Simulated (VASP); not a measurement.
# Mn (Im-3m) in VASP: a series of runs, part 2 of 2

VASP 6.6.1.

## (3) Single point, r2SCAN, collinear spin, antiferromagnetic start (13.74 Å³/atom)

This run uses another cell than the first one, of 13.74 Å³/atom.

The input, POSCAR:

```
Mn
1.0
    3.0174729086      0.0000000000      0.0000000000
    0.0000000000      3.0174729086      0.0000000000
    0.0000000000      0.0000000000      3.0174729086
Mn
2
Direct
    0.0000000000      0.0000000000      0.0000000000
    0.5000000000      0.5000000000      0.5000000000
```

The input, INCAR.step1:

```
SYSTEM = Mn
ALGO = Normal
EDIFF = 1E-4
ENCUT = 520
GGA = PE
ISMEAR = -1
ISPIN = 2
LASPH = .TRUE.
LCHARG = .FALSE.
LMAXMIX = 4
LREAL = .FALSE.
LWAVE = .TRUE.
MAGMOM = 3.833 -3.833
NBANDS = 24
NELM = 150
PREC = Accurate
SIGMA = 0.05
```

The input, INCAR.step2:

```
SYSTEM = Mn
ALGO = Normal
EDIFF = 1E-6
ENCUT = 520
ISIF = 2
ISMEAR = -1
ISPIN = 2
ISTART = 1
LASPH = .TRUE.
LCHARG = .TRUE.
LELF = .TRUE.
LMAXMIX = 4
LMIXTAU = .TRUE.
LORBIT = 11
LREAL = .FALSE.
LVHAR = .TRUE.
LWAVE = .FALSE.
MAGMOM = 3.833 -3.833
METAGGA = R2SCAN
NBANDS = 24
NELM = 150
PREC = Accurate
SIGMA = 0.05
```

The input, KPOINTS:

```
k-points
0
G
  11 11 11
  0 0 0
```

Potentials or basis: VASP PAW PBE potentials, release 64 (Mn_pv).

Launch:

```
> cat potpaw_PBE.64/Mn_pv/POTCAR > POTCAR
> cp INCAR.step1 INCAR
> mpirun -np 1 vasp_std > vasp.out
> cp INCAR.step2 INCAR
> mpirun -np 1 vasp_std > vasp.out
```

OUTCAR:

```text
SYSTEM = Mn
   EDIFF = 1E-6
   ENCUT = 520
   ISIF = 2
   ISMEAR = -1
   ISPIN = 2
   ISTART = 1
   LASPH = .TRUE.
   LORBIT = 11
   LREAL = .FALSE.
   METAGGA = R2SCAN
   NELM = 150
   PREC = Accurate

 ion  position               nearest neighbor table
   1  0.000  0.000  0.000-   2 2.61   2 2.61   2 2.61   2 2.61   2 2.61   2 2.61   2 2.61   2 2.61

   2  0.500  0.500  0.500-   1 2.61   1 2.61   1 2.61   1 2.61   1 2.61   1 2.61   1 2.61   1 2.61

  LATTYP: Found a simple cubic cell.
 ALAT       =     3.0174729086

  Lattice vectors:

 A1 = (   3.0174729086,   0.0000000000,   0.0000000000)
 A2 = (   0.0000000000,   3.0174729086,   0.0000000000)
 A3 = (   0.0000000000,   0.0000000000,   3.0174729086)
[... 1541 lines left out ...]
 -----------------------------------------------------------------------------
  energy-cutoff  :      520.00
  volume of cell :       27.47
      direct lattice vectors                 reciprocal lattice vectors
     3.017472909  0.000000000  0.000000000     0.331403141  0.000000000  0.000000000
     0.000000000  3.017472909  0.000000000     0.000000000  0.331403141  0.000000000
     0.000000000  0.000000000  3.017472909     0.000000000  0.000000000  0.331403141

 POSITION                                       TOTAL-FORCE (eV/Angst)
 -----------------------------------------------------------------------------------
      0.00000      0.00000      0.00000         0.000000      0.000000      0.000000
      1.50874      1.50874      1.50874        -0.000000     -0.000000     -0.000000
 -----------------------------------------------------------------------------------
    total drift:                                0.000000      0.000000     -0.000000

  FREE ENERGIE OF THE ION-ELECTRON SYSTEM (eV)
  ---------------------------------------------------
  free  energy   TOTEN  =       -29.6117605512 eV

  energy  without entropy=      -29.6031674539  energy(sigma->0) =      -29.60746400

 total charge

# of ion       s       p       d       tot
------------------------------------------
    1        0.408   6.325   4.893  11.626
    2        0.408   6.325   4.893  11.626
--------------------------------------------------
tot          0.816  12.650   9.785  23.252

 magnetization (x)

# of ion       s       p       d       tot
------------------------------------------
    1        0.072   0.064   3.551   3.687
    2       -0.072  -0.064  -3.551  -3.687
--------------------------------------------------
tot          0.000   0.000   0.000   0.000
```

OUTCAR.step1:

```text
SYSTEM = Mn
   EDIFF = 1E-4
   ENCUT = 520
   GGA = PE
   ISMEAR = -1
   ISPIN = 2
   LASPH = .TRUE.
   LREAL = .FALSE.
[... 1567 lines left out ...]
      0.00000      0.00000      0.00000         0.000000     -0.000000     -0.000000
      1.50874      1.50874      1.50874        -0.000000      0.000000      0.000000
 -----------------------------------------------------------------------------------
    total drift:                                0.000000      0.000000     -0.000000

  FREE ENERGIE OF THE ION-ELECTRON SYSTEM (eV)
  ---------------------------------------------------
  free  energy   TOTEN  =       -17.5039102583 eV

  energy  without entropy=      -17.4759888356  energy(sigma->0) =      -17.48994955
```

OSZICAR.step1:

```text
N       E                     dE             d eps       ncg     rms          rms(c)
DAV:   1     0.256011103745E+03    0.25601E+03   -0.14850E+04  5496   0.141E+03
DAV:   2    -0.929627421270E+01   -0.26531E+03   -0.25489E+03  5552   0.399E+02
DAV:   3    -0.195191479786E+02   -0.10223E+02   -0.10179E+02  5944   0.894E+01
DAV:   4    -0.196251302788E+02   -0.10598E+00   -0.10597E+00  5936   0.882E+00
DAV:   5    -0.196272555096E+02   -0.21252E-02   -0.21252E-02  5904   0.126E+00    0.164E+01
DAV:   6    -0.173980378096E+02    0.22292E+01   -0.87219E+00  5392   0.366E+01    0.897E+00
DAV:   7    -0.174998257510E+02   -0.10179E+00   -0.58915E-01  5392   0.874E+00    0.365E+00
DAV:   8    -0.175103481244E+02   -0.10522E-01   -0.24653E-02  5816   0.120E+00    0.147E+00
DAV:   9    -0.175033514108E+02    0.69967E-02   -0.28774E-02  5520   0.957E-01    0.304E-01
DAV:  10    -0.175037601091E+02   -0.40870E-03   -0.16978E-03  5896   0.359E-01    0.140E-01
DAV:  11    -0.175039098083E+02   -0.14970E-03   -0.59856E-04  4632   0.162E-01    0.485E-02
DAV:  12    -0.175039102583E+02   -0.44996E-06   -0.26340E-05  2840   0.538E-02
   1 F= -.17503910E+02 E0= -.17489950E+02  d E =-.279214E-01  mag=     0.0000
```

Run time: 64 s. Hardware: 1 thread of Intel Xeon 6975P-C (Granite Rapids), shared host; peak memory 0.18 GiB.

What came out:

| Property | Result |
| --- | --- |
| Free energy | -29.6118 eV |
| Pressure | 8.2 GPa |
| Band gap on the k mesh | zero (filled and empty bands overlap) |
| Net moment | 0.00 μB per cell |
| Site moments | Mn +3.69, -3.69 μB |
| Valence electrons inside the program's atomic spheres | Mn 11.63 |

Levels at points of the mesh, in eV from the Fermi level:
Spin up:
```csv
k point,band 10,band 11,band 12,band 13,band 14,band 15,band 16,band 17
"(0.00, 0.00, 0.00)",-2.95,-2.95,-2.95,0.91,0.91,2.13,2.13,2.13
```
Spin down:
```csv
k point,band 11,band 12,band 13,band 14,band 15,band 16
"(0.00, 0.00, 0.00)",-2.95,-2.95,0.91,0.91,2.13,2.13
```

Caveat: the cell stands under pressure; the antiferromagnetic order is the one typed at the start, and another may lie lower; the PAW data sets were made with another functional, which shifts forces and pressure a little.

## (4) Single point, r2SCAN, collinear spin, antiferromagnetic start (14.33 Å³/atom)

This run uses another cell than the first one, of 14.33 Å³/atom.

The input, POSCAR:

```
Mn
1.0
    3.0605854892      0.0000000000      0.0000000000
    0.0000000000      3.0605854892      0.0000000000
    0.0000000000      0.0000000000      3.0605854892
Mn
2
Direct
    0.0000000000      0.0000000000      0.0000000000
    0.5000000000      0.5000000000      0.5000000000
```

INCAR.step1 is that of step 3.

INCAR.step2 is that of step 3.

KPOINTS is that of step 3.

Launch:

```
> cat potpaw_PBE.64/Mn_pv/POTCAR > POTCAR
> cp INCAR.step1 INCAR
> mpirun -np 1 vasp_std > vasp.out
> cp INCAR.step2 INCAR
> mpirun -np 1 vasp_std > vasp.out
```

Run time: 75 s. Hardware: 1 thread of Intel Xeon 6975P-C (Granite Rapids), shared host; peak memory 0.18 GiB.

The run converged. Its results:

```yaml
Free_energy: -29.6557 eV
Pressure: 3.7 GPa
Band_gap_on_the_k_mesh: zero (filled and empty bands overlap)
Net_moment: 0.00 μB per cell
Site_moments: Mn +3.78, -3.78 μB
Valence_electrons_inside_the_program's_atomic_spheres: Mn 11.57
```

Levels at points of the mesh, in eV from the Fermi level:
Spin up:
```
           k point  band 9  band 10  band 11  band 12  band 13  band 14  band 15  band 16  band 17  band 18
(0.00, 0.00, 0.00)   -4.96    -3.01    -3.01    -3.01     0.92     0.92     2.13     2.13     2.13     7.75
```
Spin down:
| k point | band 11 | band 12 | band 13 | band 14 | band 15 | band 16 |
| --- | --- | --- | --- | --- | --- | --- |
| (0.00, 0.00, 0.00) | -3.01 | -3.01 | 0.92 | 0.92 | 2.13 | 2.13 |

Caveat: the cell stands under pressure; the antiferromagnetic order is the one typed at the start, and another may lie lower; the PAW data sets were made with another functional, which shifts forces and pressure a little.

## (5) Single point, r2SCAN, collinear spin, antiferromagnetic start (14.93 Å³/atom)

This run uses another cell than the first one, of 14.93 Å³/atom.

The input, POSCAR:

```
Mn
1.0
    3.1025165284      0.0000000000      0.0000000000
    0.0000000000      3.1025165284      0.0000000000
    0.0000000000      0.0000000000      3.1025165284
Mn
2
Direct
    0.0000000000      0.0000000000      0.0000000000
    0.5000000000      0.5000000000      0.5000000000
```

The input, INCAR.step1:

```
SYSTEM = Mn
PREC     = Accurate       ! precision mode
ENCUT    = 520            ! plane-wave cutoff, eV
ISMEAR   = -1             ! smearing method
SIGMA    = 0.05           ! smearing width, eV
LREAL    = .False.        ! projectors in reciprocal space
LASPH    = .True.         ! aspherical terms in the spheres
NELM     = 150            ! most SCF steps
ISPIN    = 2              ! spin polarisation
MAGMOM   = 3.833 -3.833   ! initial moments
LMAXMIX  = 4              ! l up to which the mixer works
NBANDS   = 24             ! bands
GGA      = PE             ! functional
ALGO     = Normal         ! electronic algorithm
EDIFF    = 1E-4           ! SCF threshold, eV
LWAVE    = .True.         ! write WAVECAR
LCHARG   = .False.        ! write CHGCAR
```

The input, INCAR.step2:

```
SYSTEM = Mn
PREC     = Accurate       ! precision mode
ENCUT    = 520            ! plane-wave cutoff, eV
EDIFF    = 1E-7           ! SCF threshold, eV
ISMEAR   = -1             ! smearing method
SIGMA    = 0.05           ! smearing width, eV
LREAL    = .False.        ! projectors in reciprocal space
LASPH    = .True.         ! aspherical terms in the spheres
NELM     = 150            ! most SCF steps
ALGO     = Normal         ! electronic algorithm
ISIF     = 2              ! what is computed and relaxed
LWAVE    = .False.        ! write WAVECAR
LCHARG   = .True.         ! write CHGCAR
ISPIN    = 2              ! spin polarisation
MAGMOM   = 3.833 -3.833   ! initial moments
LORBIT   = 11             ! projections on sites
LMAXMIX  = 4              ! l up to which the mixer works
METAGGA  = R2SCAN         ! meta-GGA
LMIXTAU  = .True.       
LELF     = .True.         ! ELF
LVHAR    = .True.       
NBANDS   = 24             ! bands
ISTART   = 1
```

The input, KPOINTS:

```
Automatic mesh
0
Gamma
  11 11 11
  0 0 0
```

Launch:

```
> cat potpaw_PBE.64/Mn_pv/POTCAR > POTCAR
> cp INCAR.step1 INCAR
> mpirun -np 1 vasp_std > vasp.out
> cp INCAR.step2 INCAR
> mpirun -np 1 vasp_std > vasp.out
```

Wall time 78 s (1 thread of Intel Xeon 6975P-C (Granite Rapids), shared host); peak memory 0.18 GiB.

It converged, with:

| Property | Result |
| --- | --- |
| Free energy | -29.6699 eV |
| Pressure | 0.2 GPa |
| Band gap on the k mesh | zero (filled and empty bands overlap) |
| Net moment | 0.00 μB per cell |
| Site moments | Mn +3.86, -3.86 μB |
| Valence electrons inside the program's atomic spheres | Mn 11.53 |

Levels at points of the mesh, in eV from the Fermi level:
Spin up:
```csv
k point,band 11,band 12,band 13,band 14,band 15,band 16
"(0.00, 0.00, 0.00)",-3.06,-3.06,0.93,0.93,2.12,2.12
```
Spin down:
| k point | band 11 | band 12 | band 13 | band 14 | band 15 | band 16 |
| --- | --- | --- | --- | --- | --- | --- |
| (0.00, 0.00, 0.00) | -3.06 | -3.06 | 0.93 | 0.93 | 2.12 | 2.12 |

Caveat: the antiferromagnetic order is the one typed at the start, and another may lie lower; the PAW data sets were made with another functional, which shifts forces and pressure a little.

## (6) Summary

```tsv
cell	gap on the mesh (eV)	pressure (GPa)	moment (μB)
a = 2.973 Å, 2 atoms	none	13.6	0.00
a = 3.017 Å, 2 atoms	none	8.2	0.00
a = 3.061 Å, 2 atoms	none	3.7	0.00
a = 3.103 Å, 2 atoms	none	0.2	0.00
```

Alike in all rows: task single point; level r2SCAN; potentials or basis VASP PAW PBE potentials, release 64 (Mn_pv); spin collinear, antiferromagnetic start; k mesh 11 × 11 × 11; cutoff (eV) 520; smearing fermi-dirac 0.05 eV.

Caveats: the antiferromagnetic order is the one typed at the start, and another may lie lower; the PAW data sets were made with another functional, which shifts forces and pressure a little; the cell stands under pressure (at least some runs).

Absolute energies hang on the potentials; compare differences alone.
